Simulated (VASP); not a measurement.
# GeSe5 (I4/mmm) in VASP: single point with PBE

Aim: the single point of GeSe5 with PBE.

All numbers are computed with VASP 6.6.1; they aren't measurements. Logs are shortened: lines on timing, memory, paths and dates and some standing lists are left out, and cuts for length are marked.

**1. The cell of the first run**

It takes space group I4/mmm (No. 139, tetragonal). Conventional cell: a = 7.055 Å, b = 7.055 Å, c = 9.149 Å, α = 90.00°, β = 90.00°, γ = 90.00°. Ge (site symmetry 4/mmm) has 4 Se at 2.44 Å within 3.2 Å. Within 3.2 Å of Se (site symmetry m2m) lie 1 Ge at 2.44 Å and 1 Se at 2.55 Å. Se (site symmetry 4/mmm) has 4 Se at 2.55 Å within 3.4 Å.

The cell was generated, and may not be a known phase.

**2. Single point, PBE**

Input file INCAR:

```
SYSTEM = GeSe5
PREC     = Accurate       ! precision mode
ENCUT    = 500            ! plane-wave cutoff, eV
EDIFF    = 1E-6           ! SCF threshold, eV
ISMEAR   = 0              ! smearing method
SIGMA    = 0.2            ! smearing width, eV
LREAL    = .False.        ! projectors in reciprocal space
LASPH    = .True.         ! aspherical terms in the spheres
NELM     = 120            ! most SCF steps
ALGO     = Normal         ! electronic algorithm
ISIF     = 2              ! what is computed and relaxed
LWAVE    = .False.        ! write WAVECAR
LCHARG   = .False.        ! write CHGCAR
GGA      = PE             ! functional
NBANDS   = 31             ! bands
GGA_COMPAT= .False.
```

Input file KPOINTS:

```
Automatic mesh
0
Gamma
  4 4 4
  0 0 0
```

Input file POSCAR:

```
GeSe5
1.0
   -3.5275917712      3.5275917712      4.5743315057
    3.5275917712     -3.5275917712      4.5743315057
    3.5275917712      3.5275917712     -4.5743315057
Ge Se
1 5
Direct
    0.0000000000      0.0000000000      0.0000000000
    0.7555889252      0.7555889252      0.5111778503
    0.2444110748      0.2444110748      0.4888221497
    0.7555889252      0.2444110748      0.0000000000
    0.2444110748      0.7555889252      0.0000000000
    0.5000000000      0.5000000000      0.0000000000
```

Potentials or basis: VASP PAW PBE potentials, release 64 (Ge_d, Se).

Run with:

```bash
$ cat potpaw_PBE.64/Ge_d/POTCAR potpaw_PBE.64/Se/POTCAR > POTCAR
$ mpirun -np 1 vasp_std > vasp.out
```

OUTCAR:

```text
SYSTEM = GeSe5
   PREC = Accurate
   ENCUT = 500
   EDIFF = 1E-6
   ISMEAR = 0
   LREAL = .False.
   LASPH = .True.
   NELM = 120
   ISIF = 2
   GGA = PE

 ion  position               nearest neighbor table
   1  0.000  0.000  0.000-   4 2.44   5 2.44   2 2.44   3 2.44
   2  0.756  0.756  0.511-   1 2.44   6 2.55
   3  0.244  0.244  0.489-   1 2.44   6 2.55
   4  0.756  0.244  0.000-   1 2.44   6 2.55
   5  0.244  0.756  0.000-   1 2.44   6 2.55
   6  0.500  0.500  0.000-   2 2.55   3 2.55   5 2.55   4 2.55

  LATTYP: Found a body centered tetragonal cell.
 ALAT       =     7.0551835424
 C/A-ratio  =     1.2967292710

  Lattice vectors:

 A1 = (  -3.5275917712,   3.5275917712,   4.5743315057)
 A2 = (   3.5275917712,  -3.5275917712,   4.5743315057)
 A3 = (   3.5275917712,   3.5275917712,  -4.5743315057)

Analysis of symmetry for initial positions (statically):
=====================================================================
 Subroutine PRICEL returns:
 Original cell was already a primitive cell.

 Routine SETGRP: Setting up the symmetry group for a
 body centered tetragonal supercell.

 Subroutine GETGRP returns: Found 16 space group operations
 (whereof 16 operations were pure point group operations)
 out of a pool of 16 trial point group operations.

The static configuration has the point symmetry D_4h.

Analysis of symmetry for dynamics (positions and initial velocities):
=====================================================================
 Subroutine PRICEL returns:
 Original cell was already a primitive cell.

 Routine SETGRP: Setting up the symmetry group for a
 body centered tetragonal supercell.

 Subroutine GETGRP returns: Found 16 space group operations
 (whereof 16 operations were pure point group operations)
 out of a pool of 16 trial point group operations.

The dynamic configuration has the point symmetry D_4h.

 Subroutine INISYM returns: Found 16 space group operations
 (whereof 16 operations are pure point group operations),
 and found     1 'primitive' translations

----------------------------------------------------------------------------------------

                                     Primitive cell

  volume of cell :     227.6902

  direct lattice vectors                    reciprocal lattice vectors
[... 83 lines left out ...]
   EDIFF  = 0.1E-05   stopping-criterion for ELM
   LREAL  =      F    real-space projection
   EDIFFG = 0.1E-04   stopping-criterion for IOM
   NSW    =      0    number of steps for IOM
   IBRION =     -1    ionic relax: 0-MD 1-quasi-New 2-CG
   NFREE  =      0    steps in history (QN), initial steepest desc. (CG)
   ISIF   =      2    stress and relaxation
   ISYM   =      2    0-nonsym 1-usesym 2-fastsym
   POTIM  = 0.5000    time-step for ionic-motion
   TEBEG  =    0.0;   TEEND  =   0.0 temperature during run
   PSTRESS=    0.0 pullay stress
   NELECT =      44.0000    total number of electrons
   NUPDOWN=      -1.0000    fix difference up-down
   EMIN   =  10.00;   EMAX   =-10.00  energy-range for DOS
   EFERMI =   0.00;   METHOD = LEGACY
   ISMEAR =     0;   SIGMA  =   0.20  broadening in eV -4-tet -1-fermi 0-gaus
   EFERMI_NEDOS =   21; number of points for ismear=-14 and -15
   IALGO  =     38    algorithm
   IMIX   =      4    mixing-type and parameters
     AMIX     =   0.40;   BMIX     =  1.00
     AMIX_MAG =   1.60;   BMIX_MAG =  1.00
  volume/ion in A,a.u.               =      37.95       256.09
  Fermi-wavevector in a.u.,A,eV,Ry     =   0.946479  1.788586 12.188404  0.895822
  Thomas-Fermi vector in A             =   2.074481
   LORBIT       =      0    0 simple, 1 ext, 2 COOP (PROOUT), +10 PAW based schemes
   GGA     = PE    functional components
   LHFCALC =     F    Hartree Fock is set to
   AEXX    =    0.0000 exact exchange contribution
   IVDW    =     0    specifies the selected vdW correction
   LEPSILON=     F    determine dielectric tensor
   LRPA    =     F    only Hartree local field effects (RPA)
 non-spin polarized calculation
 Gauss-broadening in eV      SIGMA  =   0.20
  energy-cutoff  :      500.00
  volume of cell :      227.69
 maximum number of plane-waves:      5802
 NGX is ok and might be reduce to    50

 number of electron      43.9999989 magnetization

 Free energy of the ion-electron system (eV)
  ---------------------------------------------------
  ext. energy  EPLUGINS =         0.00000000
  ---------------------------------------------------
  free energy    TOTEN  =       -18.69449945 eV

  energy without entropy =      -18.53286584  energy(sigma->0) =      -18.61368264

 E-fermi :  -0.1355     XC(G=0):  -7.2164

 val. band max:       -0.1446628659   @ k =   0.0000   0.0000   0.0000
 cond. band min:      -0.1229939091   @ k =  -0.2500   0.2500   0.0000
 fundamental gap:      0.0216689568
 Fermi energy:        -0.1354899517

 k-point     1 :       0.0000    0.0000    0.0000
  band No.  band energies     occupation
      1     -24.9301      2.00000
      2     -24.8828      2.00000
      3     -24.8817      2.00000
      4     -24.8817      2.00000
      5     -24.8173      2.00000
      6     -14.6990      2.00000
[... 431 lines left out ...]
     30       6.3728      0.00000
     31       6.5620      0.00000

------------------------ aborting loop because EDIFF is reached ----------------------------------------

  FORCE on cell =-STRESS in cart. coord.  units (eV):
  Direction    XX          YY          ZZ          XY          YZ          ZX
  --------------------------------------------------------------------------------------
  -------------------------------------------------------------------------------------
  Total        0.5078082      0.5078082      0.0370781      0.0000000     -0.0000000      0.0000000
  in kB        3.5732719      3.5732719      0.2609056      0.0000000     -0.0000000      0.0000000
  external PRESSURE =       2.4691498 kB  Pullay stress =       0.0000000 kB

 VOLUME and BASIS-vectors are now :
 -----------------------------------------------------------------------------
  energy-cutoff  :      500.00
  volume of cell :      227.69
      direct lattice vectors                 reciprocal lattice vectors
    -3.527591771  3.527591771  4.574331506     0.000000000  0.141739757  0.109305589
     3.527591771 -3.527591771  4.574331506     0.141739757  0.000000000  0.109305589
     3.527591771  3.527591771 -4.574331506     0.141739757  0.141739757  0.000000000

 POSITION                                       TOTAL-FORCE (eV/Angst)
 -----------------------------------------------------------------------------------
      0.00000      0.00000      0.00000         0.000000     -0.000000     -0.000000
      1.80323      1.80323      4.57433        -0.018729     -0.018729      0.000000
      1.72436      1.72436     -0.00000         0.018729      0.018729      0.000000
     -1.80323      1.80323      4.57433         0.018729     -0.018729     -0.000000
      1.80323     -1.80323      4.57433        -0.018729      0.018729     -0.000000
      0.00000      0.00000      4.57433         0.000000      0.000000     -0.000000
 -----------------------------------------------------------------------------------
    total drift:                                0.000000      0.000000     -0.000000

  FREE ENERGIE OF THE ION-ELECTRON SYSTEM (eV)
  ---------------------------------------------------
  free  energy   TOTEN  =       -18.6944994494 eV

  energy  without entropy=      -18.5328658387  energy(sigma->0) =      -18.61368264
```

OSZICAR:

```text
N       E                     dE             d eps       ncg     rms          rms(c)
DAV:   1     0.326959411497E+03    0.32696E+03   -0.17878E+04  1012   0.156E+03
DAV:   2     0.262654878550E+02   -0.30069E+03   -0.28941E+03   967   0.414E+02
DAV:   3    -0.170692920762E+02   -0.43335E+02   -0.42597E+02   984   0.119E+02
DAV:   4    -0.190415448554E+02   -0.19723E+01   -0.19644E+01   947   0.316E+01
DAV:   5    -0.191008747862E+02   -0.59330E-01   -0.59310E-01  1102   0.492E+00    0.718E+00
DAV:   6    -0.187465207120E+02    0.35435E+00   -0.21315E+00  1093   0.574E+00    0.441E+00
DAV:   7    -0.186973436174E+02    0.49177E-01   -0.21256E-01   993   0.221E+00    0.282E+00
DAV:   8    -0.186963011494E+02    0.10425E-02   -0.61194E-02   954   0.111E+00    0.390E-01
DAV:   9    -0.186940579191E+02    0.22432E-02   -0.72682E-03   993   0.447E-01    0.146E-01
DAV:  10    -0.186943684383E+02   -0.31052E-03   -0.19647E-03   932   0.198E-01    0.691E-02
DAV:  11    -0.186944501263E+02   -0.81688E-04   -0.14011E-04  1018   0.750E-02    0.272E-02
DAV:  12    -0.186944915939E+02   -0.41468E-04   -0.47046E-05   890   0.318E-02    0.960E-03
DAV:  13    -0.186944993017E+02   -0.77078E-05   -0.70088E-06   858   0.142E-02    0.555E-03
DAV:  14    -0.186944994494E+02   -0.14771E-06   -0.81532E-07   683   0.520E-03
   1 F= -.18694499E+02 E0= -.18613683E+02  d E =-.161634E+00
```

stdout:

```text
POSCAR found type information on POSCAR GeSe
 POSCAR found :  2 types and       6 ions
 scaLAPACK will be used
 LDA part: xc-table for (Slater+PW92), standard interpolation
 POSCAR, INCAR and KPOINTS ok, starting setup
 FFT: planning ... GRIDC
 FFT: planning ... GRID_SOFT
 FFT: planning ... GRID
 WAVECAR not read
 entering main loop
```

Wall time 1.9 min (1 thread of Intel Xeon 8481C, shared host); peak memory 0.37 GiB.

Results:

- Free energy: -18.6945 eV
- Pressure: 0.2 GPa
- Largest force: 0.026 eV/Å
- Band gap on the k mesh: zero (bands 22 and 23 overlap by 0.18 eV)

Forces in eV/Å, atoms in the order of the input:
```
Ge   0.000  0.000  0.000
Se  -0.019 -0.019  0.000
Se   0.019  0.019  0.000
Se   0.019 -0.019  0.000
Se  -0.019  0.019  0.000
Se   0.000  0.000  0.000
```

Levels at points of the mesh, in eV from the Fermi level:
| k point | band 18 | band 19 | band 20 | band 21 | band 22 | band 23 | band 24 | band 25 | band 26 | band 27 |
| --- | --- | --- | --- | --- | --- | --- | --- | --- | --- | --- |
| (0.00, 0.00, 0.00) | -1.31 | -0.76 | -0.32 | -0.32 | -0.01 | 0.80 | 0.80 | 1.07 | 2.09 | 2.75 |
| (0.50, 0.00, 0.00) | -1.66 | -1.45 | -0.74 | -0.65 | 0.07 | 0.22 | 0.35 | 2.01 | 3.48 | 4.84 |
| (0.50, 0.50, 0.00) | -1.39 | -1.32 | -0.92 | -0.71 | -0.13 | 0.48 | 1.30 | 1.37 | 1.42 | 2.46 |
| (0.50, 0.50, 0.50) | -0.66 | -0.66 | -0.55 | -0.27 | -0.27 | 0.76 | 0.76 | 1.03 | 2.05 | 2.44 |

The gap in the log of VASP goes by the Fermi energy; the results here count the filled bands.